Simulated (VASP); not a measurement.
# In4Sb3As (P-4m2) in VASP: a series of runs, part 2 of 2

VASP 6.6.1. The steps go on from the part before.

## (5) Single point, r2SCAN

This run uses another cell than the first one, of 33.51 Å³/atom.

Contents of POSCAR:

```
In4Sb3As
1.0
    4.5638345252      0.0000000000      0.0000000000
    0.0000000000      4.5638345252      0.0000000000
    0.0000000000      0.0000000000     12.8713213372
As In Sb
1 4 3
Direct
    0.0000000000      0.0000000000      0.0000000000
    0.0000000000      0.5000000000      0.8876518365
    0.5000000000      0.0000000000      0.6294370928
    0.0000000000      0.5000000000      0.3705629072
    0.5000000000      0.0000000000      0.1123481635
    0.5000000000      0.5000000000      0.7584818472
    0.0000000000      0.0000000000      0.5000000000
    0.5000000000      0.5000000000      0.2415181528
```

Contents of INCAR.step1:

```
SYSTEM = In4Sb3As
PREC = Accurate
ENCUT = 520
ISMEAR = -1
SIGMA = 0.02
LREAL = .False.
LASPH = .True.
NELM = 60
NBANDS = 46
GGA = PE
ALGO = Normal
EDIFF = 1E-4
LWAVE = .True.
LCHARG = .False.
```

Contents of INCAR.step2:

```
SYSTEM = In4Sb3As
PREC = Accurate
ENCUT = 520
EDIFF = 1E-7
ISMEAR = -1
SIGMA = 0.02
LREAL = .False.
LASPH = .True.
NELM = 60
ALGO = Normal
ISIF = 2
LWAVE = .False.
LCHARG = .False.
METAGGA = R2SCAN
LMIXTAU = .True.
NBANDS = 46
ISTART = 1
```

Contents of KPOINTS:

```
Automatic mesh
0
Gamma
  6 6 2
  0 0 0
```

Command:

```
cat potpaw_PBE.64/As/POTCAR potpaw_PBE.64/In_d/POTCAR potpaw_PBE.64/Sb/POTCAR > POTCAR
cp INCAR.step1 INCAR
mpirun -np 1 vasp_std > vasp.out
cp INCAR.step2 INCAR
mpirun -np 1 vasp_std > vasp.out
```

Wall time 31 min (1 thread of Intel Xeon 8259CL, shared host); peak memory 0.5 GiB.

The run converged. Its results:

| Property | Result |
| --- | --- |
| Free energy | -184.2074 eV |
| Pressure | 0.0 GPa |
| Band gap on the k mesh | zero (filled and empty bands touch) |

Levels at points of the mesh, in eV from the Fermi level:
| k point | band 33 | band 34 | band 35 | band 36 | band 37 | band 38 | band 39 | band 40 |
| --- | --- | --- | --- | --- | --- | --- | --- | --- |
| (0.00, 0.00, 0.00) | -1.28 | -0.10 | -0.05 | 0.00 | 0.00 | 1.56 | 1.67 | 1.93 |
| (0.50, 0.00, 0.00) | -1.02 | -0.91 | -0.88 | -0.85 | 0.56 | 1.01 | 2.20 | 2.55 |
| (0.50, 0.50, 0.00) | -2.32 | -2.28 | -2.28 | -2.22 | 1.58 | 1.69 | 1.69 | 1.70 |
| (0.00, 0.00, 0.50) | -0.68 | -0.68 | -0.41 | -0.41 | 1.39 | 1.41 | 1.81 | 1.84 |
| (0.50, 0.00, 0.50) | -1.61 | -0.89 | -0.88 | -0.87 | 1.27 | 1.79 | 1.86 | 1.99 |
| (0.50, 0.50, 0.50) | -2.57 | -2.57 | -2.50 | -2.45 | 2.39 | 2.39 | 2.41 | 2.46 |

Caveat: semilocal functionals underestimate gaps, and a narrow one can read as zero; the PAW data sets were made with another functional, which shifts forces and pressure a little; spin-orbit coupling is left out, which moves the levels of the heavy elements.

## (6) Single point, PBE

This run uses another cell than the first one, of 33.51 Å³/atom.

Contents of INCAR:

```
PREC = Accurate ; ENCUT = 520
EDIFF = 1E-6 ; ISMEAR = -1
SIGMA = 0.02 ; LREAL = False
LASPH = True ; NELM = 60
ALGO = Normal ; ISIF = 2
LWAVE = False ; LCHARG = True
GGA = PE ; LELF = True
LVHAR = True ; NBANDS = 46
```

Contents of KPOINTS:

```
Automatic mesh
0
Gamma
  6 6 2
```

POSCAR is that of step 5.

Potentials or basis: VASP PAW PBE potentials, release 64 (As, In_d, Sb).

Command:

```
cat potpaw_PBE.64/As/POTCAR potpaw_PBE.64/In_d/POTCAR potpaw_PBE.64/Sb/POTCAR > POTCAR
mpirun -np 1 vasp_std > vasp.out
```

Run time: 7.5 min. Hardware: 1 thread of Intel Xeon 8259CL, shared host; peak memory 0.45 GiB.

Results (log left out):

| Item | Value |
| --- | --- |
| Free energy | -28.3943 eV |
| Pressure | 1.5 GPa |
| Largest force | 0.007 eV/Å |
| Band gap on the k mesh | zero (filled and empty bands touch) |

Forces on the atoms (eV/Å):
```
As   0.000  0.000  0.000
In   0.000  0.000 -0.007
In   0.000  0.000 -0.001
In   0.000  0.000  0.001
In   0.000  0.000  0.007
Sb   0.000  0.000 -0.007
Sb   0.000  0.000  0.000
Sb   0.000  0.000  0.007
```

Levels at points of the mesh, in eV from the Fermi level:
```
           k point  band 34  band 35  band 36  band 37  band 38  band 39
(0.00, 0.00, 0.00)    -0.49    -0.05     0.00     0.00     1.33     1.43
(0.50, 0.00, 0.00)    -0.88    -0.85    -0.81     0.28     0.70     1.89
(0.50, 0.50, 0.00)    -2.19    -2.19    -2.13     1.35     1.46     1.46
(0.00, 0.00, 0.50)    -0.65    -0.40    -0.40     1.16     1.18     1.54
(0.50, 0.00, 0.50)    -0.86    -0.85    -0.84     1.01     1.50     1.56
(0.50, 0.50, 0.50)    -2.48    -2.41    -2.36     2.14     2.14     2.17
```

Caveat: semilocal functionals underestimate gaps, and a narrow one can read as zero; spin-orbit coupling is left out, which moves the levels of the heavy elements.

## (7) Single point, r2SCAN (31.50 Å³/atom)

This run uses another cell than the first one, of 31.50 Å³/atom.

POSCAR: that of step 6 with these lines changed.

```diff
@@ -2,5 +2,5 @@
 1.0
-    4.5638345252      0.0000000000      0.0000000000
-    0.0000000000      4.5638345252      0.0000000000
-    0.0000000000      0.0000000000     12.8713213372
+    4.4706689034      0.0000000000      0.0000000000
+    0.0000000000      4.4706689034      0.0000000000
+    0.0000000000      0.0000000000     12.6085675827
 As In Sb
```

Contents of INCAR.step1:

```
SYSTEM = In4Sb3As
PREC     = Accurate       ! precision mode
ENCUT    = 520            ! plane-wave cutoff, eV
ISMEAR   = -1             ! smearing method
SIGMA    = 0.02           ! smearing width, eV
LREAL    = .FALSE.        ! projectors in reciprocal space
LASPH    = .TRUE.         ! aspherical terms in the spheres
NELM     = 80             ! most SCF steps
NBANDS   = 46             ! bands
GGA      = PE             ! functional
ALGO     = Normal         ! electronic algorithm
EDIFF    = 1E-4           ! SCF threshold, eV
LWAVE    = .TRUE.         ! write WAVECAR
LCHARG   = .FALSE.        ! write CHGCAR
```

Contents of INCAR.step2:

```
SYSTEM = In4Sb3As
PREC     = Accurate       ! precision mode
ENCUT    = 520            ! plane-wave cutoff, eV
EDIFF    = 1E-6           ! SCF threshold, eV
ISMEAR   = -1             ! smearing method
SIGMA    = 0.02           ! smearing width, eV
LREAL    = .FALSE.        ! projectors in reciprocal space
LASPH    = .TRUE.         ! aspherical terms in the spheres
NELM     = 80             ! most SCF steps
ALGO     = Normal         ! electronic algorithm
ISIF     = 2              ! what is computed and relaxed
LWAVE    = .FALSE.        ! write WAVECAR
LCHARG   = .FALSE.        ! write CHGCAR
METAGGA  = R2SCAN         ! meta-GGA
LMIXTAU  = .TRUE.       
NBANDS   = 46             ! bands
ISTART   = 1
```

Contents of KPOINTS:

```
regular mesh
0
G
  6 6 2
  0 0 0
```

Potentials or basis: VASP PAW PBE potentials, release 64 (As, In_d, Sb).

Command:

```
cat potpaw_PBE.64/As/POTCAR potpaw_PBE.64/In_d/POTCAR potpaw_PBE.64/Sb/POTCAR > POTCAR
cp INCAR.step1 INCAR
mpirun -np 1 vasp_std > vasp.out
cp INCAR.step2 INCAR
mpirun -np 1 vasp_std > vasp.out
```

OUTCAR:

```text
SYSTEM = In4Sb3As
   PREC = Accurate
   ENCUT = 520
   EDIFF = 1E-6
   ISMEAR = -1
   LREAL = .FALSE.
   LASPH = .TRUE.
   NELM = 80
   ISIF = 2
   METAGGA = R2SCAN
   ISTART = 1

 ion  position               nearest neighbor table
   1  0.000  0.000  0.000-   2 2.65   5 2.65   2 2.65   5 2.65
   2  0.000  0.500  0.888-   1 2.65   1 2.65   6 2.77   6 2.77
   3  0.500  0.000  0.629-   6 2.76   6 2.76   7 2.77   7 2.77
   4  0.000  0.500  0.371-   8 2.76   8 2.76   7 2.77   7 2.77
   5  0.500  0.000  0.112-   1 2.65   1 2.65   8 2.77   8 2.77
   6  0.500  0.500  0.758-   3 2.76   3 2.76   2 2.77   2 2.77
   7  0.000  0.000  0.500-   3 2.77   4 2.77   4 2.77   3 2.77
   8  0.500  0.500  0.242-   4 2.76   4 2.76   5 2.77   5 2.77
[... 1186 lines left out ...]
  in kB       32.6998229     32.6998229     32.0648657      0.0000000      0.0000000      0.0000000
  external PRESSURE =      32.4881705 kB  Pullay stress =       0.0000000 kB

 VOLUME and BASIS-vectors are now :
 -----------------------------------------------------------------------------
  energy-cutoff  :      520.00
  volume of cell :      252.01
      direct lattice vectors                 reciprocal lattice vectors
     4.470668903  0.000000000  0.000000000     0.223680174  0.000000000  0.000000000
     0.000000000  4.470668903  0.000000000     0.000000000  0.223680174  0.000000000
     0.000000000  0.000000000 12.608567583     0.000000000  0.000000000  0.079311150

 POSITION                                       TOTAL-FORCE (eV/Angst)
 -----------------------------------------------------------------------------------
      0.00000      0.00000      0.00000         0.000000      0.000000     -0.000000
      0.00000      2.23533     11.19202         0.000000      0.000000      0.025011
      2.23533      0.00000      7.93630        -0.000000      0.000000     -0.004598
      0.00000      2.23533      4.67227         0.000000      0.000000      0.004598
      2.23533      0.00000      1.41655         0.000000      0.000000     -0.025011
      2.23533      2.23533      9.56337         0.000000     -0.000000      0.004510
      0.00000      0.00000      6.30428         0.000000      0.000000     -0.000000
      2.23533      2.23533      3.04520         0.000000      0.000000     -0.004510
 -----------------------------------------------------------------------------------
    total drift:                                0.000000     -0.000000      0.000000

  FREE ENERGIE OF THE ION-ELECTRON SYSTEM (eV)
  ---------------------------------------------------
  free  energy   TOTEN  =      -184.0515509425 eV

  energy  without entropy=     -184.0515180962  energy(sigma->0) =     -184.05153452
```

OUTCAR.step1:

```text
SYSTEM = In4Sb3As
   PREC = Accurate
   ENCUT = 520
   ISMEAR = -1
   LREAL = .FALSE.
   LASPH = .TRUE.
[... 1218 lines left out ...]
      2.23533      2.23533      9.56337         0.000000      0.000000     -0.008933
      0.00000      0.00000      6.30428        -0.000000     -0.000000      0.000000
      2.23533      2.23533      3.04520         0.000000      0.000000      0.008933
 -----------------------------------------------------------------------------------
    total drift:                                0.000000     -0.000000      0.000000

  FREE ENERGIE OF THE ION-ELECTRON SYSTEM (eV)
  ---------------------------------------------------
  free  energy   TOTEN  =       -28.0808550129 eV

  energy  without entropy=      -28.0798872649  energy(sigma->0) =      -28.08037114
```

OSZICAR.step1:

```text
N       E                     dE             d eps       ncg     rms          rms(c)
DAV:   1     0.670285686530E+03    0.67029E+03   -0.31260E+04  1840   0.166E+03
DAV:   2     0.542362829749E+02   -0.61605E+03   -0.60153E+03  1848   0.431E+02
DAV:   3    -0.243988387573E+02   -0.78635E+02   -0.76793E+02  2156   0.172E+02
DAV:   4    -0.285488924083E+02   -0.41501E+01   -0.41306E+01  2256   0.405E+01
DAV:   5    -0.287153869202E+02   -0.16649E+00   -0.16646E+00  2442   0.796E+00    0.933E+00
DAV:   6    -0.281347141725E+02    0.58067E+00   -0.10496E+00  2544   0.971E+00    0.530E+00
DAV:   7    -0.280840431231E+02    0.50671E-01   -0.73871E-01  2678   0.462E+00    0.117E+00
DAV:   8    -0.280771275431E+02    0.69156E-02   -0.97187E-02  2518   0.271E+00    0.717E-01
DAV:   9    -0.280796487549E+02   -0.25212E-02   -0.13507E-02  2278   0.513E-01    0.427E-01
DAV:  10    -0.280805074430E+02   -0.85869E-03   -0.29390E-03  2430   0.397E-01    0.141E-01
DAV:  11    -0.280808294046E+02   -0.32196E-03   -0.83209E-04  1824   0.133E-01    0.382E-02
DAV:  12    -0.280808550129E+02   -0.25608E-04   -0.83672E-05  1386   0.607E-02
   1 F= -.28080855E+02 E0= -.28080371E+02  d E =-.967748E-03
```

It took 26 min on 1 thread of Intel Xeon 8259CL, shared host; peak memory 0.47 GiB.

What came out:

```yaml
Free_energy: -184.0516 eV
Pressure: 3.2 GPa
Largest_force: 0.025 eV/Å
Band_gap_on_the_k_mesh: 0.23 eV
```

Forces in eV/Å, atoms in the order of the input:
```
As   0.000  0.000  0.000
In   0.000  0.000  0.025
In   0.000  0.000 -0.005
In   0.000  0.000  0.005
In   0.000  0.000 -0.025
Sb   0.000  0.000  0.005
Sb   0.000  0.000  0.000
Sb   0.000  0.000 -0.005
```

Caveat: the cell stands under pressure; semilocal functionals underestimate gaps, and a narrow one can read as zero; the PAW data sets were made with another functional, which shifts forces and pressure a little; spin-orbit coupling is left out, which moves the levels of the heavy elements.

## (8) Summary

| level | cell | gap on the mesh (eV) | pressure (GPa) | largest force (eV/Å) |
| --- | --- | --- | --- | --- |
| r2SCAN | a = 4.609, b = 4.609, c = 12.999 Å, 8 atoms | none | -1.3 | 0.02 |
| r2SCAN | a = 4.653, b = 4.653, c = 13.124 Å, 8 atoms | none | -2.4 | 0.03 |
| r2SCAN | a = 4.518, b = 4.518, c = 12.741 Å, 8 atoms | 0.07 | 1.5 | 0.01 |
| r2SCAN | a = 4.564, b = 4.564, c = 12.871 Å, 8 atoms | none | 0.0 | - |
| PBE | a = 4.564, b = 4.564, c = 12.871 Å, 8 atoms | none | 1.5 | 0.01 |
| r2SCAN | a = 4.471, b = 4.471, c = 12.609 Å, 8 atoms | 0.23 | 3.2 | 0.03 |

Alike in all rows: task single point; potentials or basis VASP PAW PBE potentials, release 64 (As, In_d, Sb); no spin polarisation; k mesh 6 × 6 × 2; cutoff (eV) 520; smearing fermi-dirac 0.02 eV.

Caveats: semilocal functionals underestimate gaps, and a narrow one can read as zero; spin-orbit coupling is left out, which moves the levels of the heavy elements; the PAW data sets were made with another functional, which shifts forces and pressure a little (at least some runs); the cell stands under pressure (at least some runs).

Absolute energies hang on the potentials; compare differences alone.
